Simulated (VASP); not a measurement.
# C in VASP: single point with PBEsol

Aim: the single point of C with PBEsol.

All numbers are computed with VASP 6.6.1; they aren't measurements. Logs are shortened: lines on timing, memory, paths and dates and some standing lists are left out, and cuts for length are marked.

## 1. The cell of the first run

The cell holds a slab with vacuum, 24 atoms: a = 2.459 Å, b = 7.725 Å, c = 26.926 Å, α = 90.00°, β = 90.00°, γ = 99.16°.

## 2. Single point, PBEsol

Contents of INCAR:

```
PREC = Accurate ; ENCUT = 520
EDIFF = 1E-6 ; ISMEAR = 0
SIGMA = 0.1 ; LREAL = Auto
LASPH = T ; NELM = 100
ALGO = Normal ; ISIF = 2
LWAVE = F ; LCHARG = F
LDIPOL = T ; IDIPOL = 3
DIPOL = 0.5 0.5 0.500 ; GGA = PS
NBANDS = 66 ; ISYM = 0
```

Contents of KPOINTS:

```
Automatic mesh
0
Gamma
  14 5 1
```

Contents of POSCAR:

```
C
1.0
    2.4591610107      0.0000000000      0.0000000000
   -1.2295805053      7.6264527027      0.0000000000
    0.0000000000      0.0000000000     26.9262881189
C
24
Direct
    0.3522649958      0.7045299917      0.2785382065
    0.8392764016      0.6785528032      0.3038443428
    0.0827796981      0.1655593961      0.3165035307
    0.5697911038      0.1395822076      0.3418096670
    0.8132930456      0.6265860913      0.3544686318
    0.3003044514      0.6006089028      0.3797747681
    0.5438077479      0.0876154958      0.3924339560
    0.0308191536      0.0616383073      0.4177400923
    0.2743210955      0.5486421909      0.4303990571
    0.7613325012      0.5226650025      0.4557051934
    0.0048357977      0.0096715954      0.4683643813
    0.4918472035      0.9836944069      0.4936705176
    0.7353491453      0.4706982906      0.5063294824
    0.2223605510      0.4447211021      0.5316356187
    0.4658638475      0.9317276950      0.5442948066
    0.9528752533      0.9057505066      0.5696009429
    0.1963771951      0.3927543902      0.5822599077
    0.6833886009      0.3667772017      0.6075660440
    0.9268918973      0.8537837947      0.6202252319
    0.4139033031      0.8278066062      0.6455313682
    0.6574052449      0.3148104899      0.6581903330
    0.1444166507      0.2888333014      0.6834964693
    0.3879199472      0.7758398943      0.6961556572
    0.8749313529      0.7498627058      0.7214617935
```

Potentials or basis: VASP PAW PBE potentials, release 64 (C).

Command:

```bash
$ cat potpaw_PBE.64/C/POTCAR > POTCAR
$ mpirun -np 1 vasp_std > vasp.out
```

OUTCAR:

```text
PREC = Accurate
   ENCUT = 520
   EDIFF = 1E-6
   ISMEAR = 0
   LREAL = Auto
   LASPH = T
   NELM = 100
   ISIF = 2
   GGA = PS
   ISYM = 0

 ion  position               nearest neighbor table
   1  0.352  0.705  0.279-   2 1.42   2 1.42
   2  0.839  0.679  0.304-   5 1.42   1 1.42   1 1.42
   3  0.083  0.166  0.317-   4 1.42   4 1.42
   4  0.570  0.140  0.342-   7 1.42   3 1.42   3 1.42
   5  0.813  0.627  0.354-   2 1.42   6 1.42   6 1.42
   6  0.300  0.601  0.380-   9 1.42   5 1.42   5 1.42
   7  0.544  0.088  0.392-   4 1.42   8 1.42   8 1.42
   8  0.031  0.062  0.418-  11 1.42   7 1.42   7 1.42
   9  0.274  0.549  0.430-   6 1.42  10 1.42  10 1.42
[... 10 lines left out ...]
  20  0.414  0.828  0.646-  23 1.42  19 1.42  19 1.42
  21  0.657  0.315  0.658-  18 1.42  22 1.42  22 1.42
  22  0.144  0.289  0.683-  21 1.42  21 1.42
  23  0.388  0.776  0.696-  20 1.42  24 1.42  24 1.42
  24  0.875  0.750  0.721-  23 1.42  23 1.42

IMPORTANT INFORMATION: All symmetrisations will be switched off!
NOSYMM: (Re-)initialisation of all symmetry stuff for point group C_1.

----------------------------------------------------------------------------------------

                                     Primitive cell

  volume of cell :     504.9938

  direct lattice vectors                    reciprocal lattice vectors
     2.459161011  0.000000000  0.000000000     0.406642752  0.065561280  0.000000000
    -1.229580505  7.626452703  0.000000000     0.000000000  0.131122560  0.000000000
     0.000000000  0.000000000 26.926288119     0.000000000  0.000000000  0.037138428

  length of vectors
     2.459161011  7.724936831 26.926288119     0.411893929  0.131122560  0.037138428

  position of ions in fractional coordinates (direct lattice)
     0.352264996  0.704529992  0.278538207
     0.839276402  0.678552803  0.303844343
     0.082779698  0.165559396  0.316503531
     0.569791104  0.139582208  0.341809667
     0.813293046  0.626586091  0.354468632
     0.300304451  0.600608903  0.379774768
[... 16 lines left out ...]
     0.387919947  0.775839894  0.696155657
     0.874931353  0.749862706  0.721461793

  ion indices of the primitive-cell ions
   primitive index   ion index
                 1           1
                 2           2
                 3           3
                 4           4
                 5           5
                 6           6
[... 16 lines left out ...]
                23          23
                24          24

----------------------------------------------------------------------------------------

 KPOINTS: Automatic mesh

Automatic generation of k-mesh.
 Grid dimensions read from file:
 generate k-points for:   14    5    1

 Generating k-lattice:

  Cartesian coordinates                     Fractional coordinates (reciprocal lattice)
     0.029045911  0.004682949  0.000000000     0.071428571  0.000000000  0.000000000
     0.000000000  0.026224512  0.000000000     0.000000000  0.200000000  0.000000000
     0.000000000  0.000000000  0.037138428     0.000000000  0.000000000  1.000000000

  Length of vectors
     0.029420995  0.026224512  0.037138428

  Shift w.r.t. Gamma in fractional coordinates (k-lattice)
     0.000000000  0.000000000  0.000000000

 -----------------------------------------------------------------------------
|                                                                             |
|           W    W    AA    RRRRR   N    N  II  N    N   GGGG   !!!           |
|           W    W   A  A   R    R  NN   N  II  NN   N  G    G  !!!           |
|           W    W  A    A  R    R  N N  N  II  N N  N  G       !!!           |
|           W WW W  AAAAAA  RRRRR   N  N N  II  N  N N  G  GGG   !            |
|           WW  WW  A    A  R   R   N   NN  II  N   NN  G    G                |
|           W    W  A    A  R    R  N    N  II  N    N   GGGG   !!!           |
|                                                                             |
|     Your reciprocal lattice and k-lattice belong to different lattice       |
|     classes:                                                                |
|                                                                             |
|        The reciprocal lattice is base centered orthorhombic,                |
|        whereas your k-lattice is simple monoclinic.                         |
|                                                                             |
|     Results are often still useful ...                                      |
|                                                                             |
 -----------------------------------------------------------------------------

 WARNING: IBZKPT: internal override: KBLOWUP is changed to .FALSE.
      ... skipping the blow-up phase ...

 Subroutine IBZKPT returns following result:
 ===========================================

 Found     36 irreducible k-points:

 Following reciprocal coordinates:
            Coordinates               Weight
  0.000000  0.000000  0.000000      1.000000
  0.071429  0.000000  0.000000      2.000000
  0.142857  0.000000  0.000000      2.000000
  0.214286  0.000000  0.000000      2.000000
  0.285714  0.000000  0.000000      2.000000
  0.357143  0.000000  0.000000      2.000000
[... 16 lines left out ...]
  0.000000  0.400000  0.000000      2.000000
  0.071429  0.400000  0.000000      2.000000
 [... further k-points ...]
   k-points           NKPTS =     36   k-points in BZ     NKDIM =     36   number of bands    NBANDS=     66
   number of dos      NEDOS =    301   number of ions     NIONS =     24
   total plane-waves  NPLWV = 216000
   dimension x,y,z NGX =    18 NGY =   60 NGZ =  200
   dimension x,y,z NGXF=    36 NGYF=  120 NGZF=  400
   ions per type =              24
   NGX,Y,Z   is equivalent  to a cutoff of  12.17, 12.91, 12.35 a.u.
   NGXF,Y,Z  is equivalent  to a cutoff of  24.34, 25.82, 24.70 a.u.
 SYSTEM =  unknown system
   PREC   = accura    normal or accurate (medium, high low for compatibility)
   ISTART =      0    job   : 0-new  1-cont  2-samecut
   ICHARG =      2    charge: 1-file 2-atom 10-const
   ISPIN  =      1    spin polarized calculation?
   LNONCOLLINEAR =      F non collinear calculations
   LSORBIT =      F    spin-orbit coupling
   LASPH  =      T    aspherical Exc in radial PAW
   ENCUT  =  520.0 eV  38.22 Ry    6.18 a.u.   4.57 14.36 50.07*2*pi/ulx,y,z
   NELM   =    100;   NELMIN=  2; NELMDL= -5     # of ELM steps
   EDIFF  = 0.1E-05   stopping-criterion for ELM
   LREAL  =      T    real-space projection
   EDIFFG = 0.1E-04   stopping-criterion for IOM
   NSW    =      0    number of steps for IOM
   IBRION =     -1    ionic relax: 0-MD 1-quasi-New 2-CG
   NFREE  =      0    steps in history (QN), initial steepest desc. (CG)
   ISIF   =      2    stress and relaxation
   ISYM   =      0    0-nonsym 1-usesym 2-fastsym
   POTIM  = 0.5000    time-step for ionic-motion
   TEBEG  =    0.0;   TEEND  =   0.0 temperature during run
   PSTRESS=    0.0 pullay stress
   NELECT =      96.0000    total number of electrons
   NUPDOWN=      -1.0000    fix difference up-down
   EMIN   =  10.00;   EMAX   =-10.00  energy-range for DOS
   EFERMI =   0.00;   METHOD = LEGACY
   ISMEAR =     0;   SIGMA  =   0.10  broadening in eV -4-tet -1-fermi 0-gaus
   EFERMI_NEDOS =   21; number of points for ismear=-14 and -15
   IALGO  =     38    algorithm
   IMIX   =      4    mixing-type and parameters
     AMIX     =   0.40;   BMIX     =  1.00
     AMIX_MAG =   1.60;   BMIX_MAG =  1.00
  volume/ion in A,a.u.               =      21.04       141.99
  Fermi-wavevector in a.u.,A,eV,Ry     =   0.941318  1.778834 12.055856  0.886080
  Thomas-Fermi vector in A             =   2.068817
   LORBIT       =      0    0 simple, 1 ext, 2 COOP (PROOUT), +10 PAW based schemes
   GGA     = PS    functional components
   LHFCALC =     F    Hartree Fock is set to
   AEXX    =    0.0000 exact exchange contribution
   IVDW    =     0    specifies the selected vdW correction
   LEPSILON=     F    determine dielectric tensor
   LRPA    =     F    only Hartree local field effects (RPA)
 non-spin polarized calculation
 Gauss-broadening in eV      SIGMA  =   0.10
  energy-cutoff  :      520.00
  volume of cell :      504.99
 maximum number of plane-waves:     13690
   NGX =  9   NGY = 29   NGZ =101

 dipolmoment           0.000000      0.000000     -0.000008 electrons x Angstroem

 number of electron      95.9999999 magnetization

 dipolmoment           0.000000      0.000000      0.000008 electrons x Angstroem

 Free energy of the ion-electron system (eV)
  ---------------------------------------------------
  ext. energy  EPLUGINS =         0.00000000
  ---------------------------------------------------
  free energy    TOTEN  =      -217.48783688 eV

  energy without entropy =     -217.40512979  energy(sigma->0) =     -217.44648333

 E-fermi :  -1.9430     XC(G=0):  -5.1276

 val. band max:       -1.9454355586   @ k =   0.1429   0.2000   0.0000
 cond. band min:      -1.9419271958   @ k =   0.0000   0.2000   0.0000
 fundamental gap:      0.0035083628
 Fermi energy:        -1.9429881810

 k-point     1 :       0.0000    0.0000    0.0000
  band No.  band energies     occupation
      1     -21.2359      2.00000
      2     -21.0940      2.00000
      3     -20.7176      2.00000
      4     -20.6007      2.00000
      5     -19.9005      2.00000
      6     -19.8166      2.00000
[... 52 lines left out ...]
     59       4.3521      0.00000
     60       4.3752      0.00000

 k-point     2 :       0.0714    0.0000    0.0000
  band No.  band energies     occupation
      1     -21.1443      2.00000
      2     -21.0041      2.00000
      3     -20.6267      2.00000
      4     -20.5112      2.00000
      5     -19.8108      2.00000
      6     -19.7278      2.00000
[... 1375 lines left out ...]
     59       4.3556      0.00000
     60       4.4982      0.00000

 k-point    24 :       0.0714    0.4000    0.0000
  band No.  band energies     occupation
      1     -21.0900      2.00000
      2     -21.0609      2.00000
      3     -20.5872      2.00000
      4     -20.5519      2.00000
      5     -19.7971      2.00000
      6     -19.7417      2.00000
[... 52 lines left out ...]
     59       4.3359      0.00000
     60       4.6457      0.00000

 [... further k-points ...]

 [bands above 60 left out]

------------------------ aborting loop because EDIFF is reached ----------------------------------------

 vacuum level on the upper side and lower side of the slab       (xc-potential included)        -0.111        -0.109

  FORCE on cell =-STRESS in cart. coord.  units (eV):
  Direction    XX          YY          ZZ          XY          YZ          ZX
  --------------------------------------------------------------------------------------
  -------------------------------------------------------------------------------------
  Total        1.0875757     -0.3829396      1.7490754      0.0123104     -0.7793329     -0.0053991
  in kB        3.4505160     -1.2149400      5.5492346      0.0390567     -2.4725640     -0.0171294
  external PRESSURE =       2.5949369 kB  Pullay stress =       0.0000000 kB

 VOLUME and BASIS-vectors are now :
 -----------------------------------------------------------------------------
  energy-cutoff  :      520.00
  volume of cell :      504.99
      direct lattice vectors                 reciprocal lattice vectors
     2.459161011  0.000000000  0.000000000     0.406642752  0.065561280  0.000000000
    -1.229580505  7.626452703  0.000000000     0.000000000  0.131122560  0.000000000
     0.000000000  0.000000000 26.926288119     0.000000000  0.000000000  0.037138428

 POSITION                                       TOTAL-FORCE (eV/Angst)
 -----------------------------------------------------------------------------------
     -0.00000      5.37306      7.50000         0.003819     -0.488131      1.948728
      1.22958      5.17495      8.18140         0.000861      0.833192     -2.861502
      0.00000      1.26263      8.52227         0.003321     -0.501132      1.691882
      1.22958      1.06452      9.20367         0.002800      0.717674     -2.665536
      1.22958      4.77863      9.54452        -0.011947     -0.313092      0.952820
      0.00000      4.58052     10.22592         0.007561      0.076598     -0.274061
[... 16 lines left out ...]
      0.00000      5.91691     18.74489        -0.000814     -0.832067      2.863318
      1.22958      5.71879     19.42629        -0.004844      0.484813     -1.948269
 -----------------------------------------------------------------------------------
    total drift:                                0.002519     -0.010698      0.018977

  FREE ENERGIE OF THE ION-ELECTRON SYSTEM (eV)
  ---------------------------------------------------
  free  energy   TOTEN  =      -217.4878368796 eV

  energy  without entropy=     -217.4051297866  energy(sigma->0) =     -217.44648333

 vacuum level on the upper side and lower side of the slab         4.554         4.557
```

It took 1.6 h on 1 thread of Intel Xeon 8259CL, shared host; peak memory 0.96 GiB.

Results:

* Free energy: -217.4878 eV
* Largest force: 2.982 eV/Å
* Band gap on the k mesh: zero (bands 48 and 49 overlap by 0.22 eV)

Forces on the atoms (eV/Å):
```
C    0.004 -0.488  1.949
C    0.001  0.833 -2.862
C    0.003 -0.501  1.692
C    0.003  0.718 -2.666
C   -0.012 -0.313  0.953
C    0.008  0.077 -0.274
C   -0.004 -0.260  0.989
C    0.000  0.068 -0.237
C    0.002 -0.044  0.182
C   -0.009  0.029 -0.117
C    0.005 -0.057  0.178
C    0.002  0.029 -0.123
C    0.003 -0.029  0.124
C   -0.004  0.061 -0.178
C    0.008 -0.029  0.122
C    0.005  0.041 -0.184
C    0.002 -0.071  0.232
C   -0.004  0.267 -0.988
C   -0.004 -0.078  0.272
C    0.004  0.314 -0.955
C   -0.002 -0.720  2.667
C   -0.005  0.501 -1.691
C   -0.001 -0.832  2.863
C   -0.005  0.485 -1.948
```

Levels at points of the mesh, in eV from the Fermi level:
| k point | band 45 | band 46 | band 47 | band 48 | band 49 | band 50 | band 51 | band 52 |
| --- | --- | --- | --- | --- | --- | --- | --- | --- |
| (0.00, 0.00, 0.00) | -2.58 | -2.47 | -0.06 | -0.02 | 0.14 | 0.18 | 2.51 | 2.58 |
| (0.50, 0.00, 0.00) | -0.33 | -0.32 | -0.31 | -0.31 | 0.71 | 0.75 | 0.91 | 0.91 |

Caveat: the PAW data sets were made with another functional, which shifts forces and pressure a little.
